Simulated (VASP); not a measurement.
A run of VASP 6.6.1:

Contents of INCAR:

```
PREC = Accurate
ENCUT = 520
EDIFF = 1E-6
ISMEAR = 0
SIGMA = 0.1
LREAL = False
LASPH = True
NELM = 60
ALGO = Normal
ISIF = 2
LWAVE = False
LCHARG = False
GGA = PE
NBANDS = 40
```

File KPOINTS:

```
regular mesh
0
Gamma
  6 6 6
```

The input POSCAR:

```
ScBSb3
1.0
    3.8016977002      2.1949111906      4.4490692197
   -3.8016977002      2.1949111906      4.4490692197
    0.0000000000     -4.3898223811      4.4490692197
Sc B Sb
2 2 6
Direct
    0.2440377057      0.2440377057      0.2440377057
    0.7559622943      0.7559622943      0.7559622943
    0.9382626463      0.9382626463      0.9382626463
    0.0617373537      0.0617373537      0.0617373537
    0.7382160051      0.1622171785      0.3552801116
    0.6447198884      0.2617839949      0.8377828215
    0.2617839949      0.8377828215      0.6447198884
    0.3552801116      0.7382160051      0.1622171785
    0.1622171785      0.3552801116      0.7382160051
    0.8377828215      0.6447198884      0.2617839949
```

Potentials or basis: VASP PAW PBE potentials, release 64 (Sc_sv, B, Sb).

Run with:

```sh
$ cat potpaw_PBE.64/Sc_sv/POTCAR potpaw_PBE.64/B/POTCAR potpaw_PBE.64/Sb/POTCAR > POTCAR
$ mpirun -np 1 vasp_std > vasp.out
```

Hardware: 1 thread of Intel(R) Xeon(R) 6975P-C (Granite Rapids), with other jobs on the host.

**Question.** Estimate the wall time of this run.

**Answer.** It took 4.3 min on 1 thread of Intel(R) Xeon(R) 6975P-C (Granite Rapids), with other jobs on the host, peak memory 0.51 GiB. Counts: scf iterations 15, k points 40.
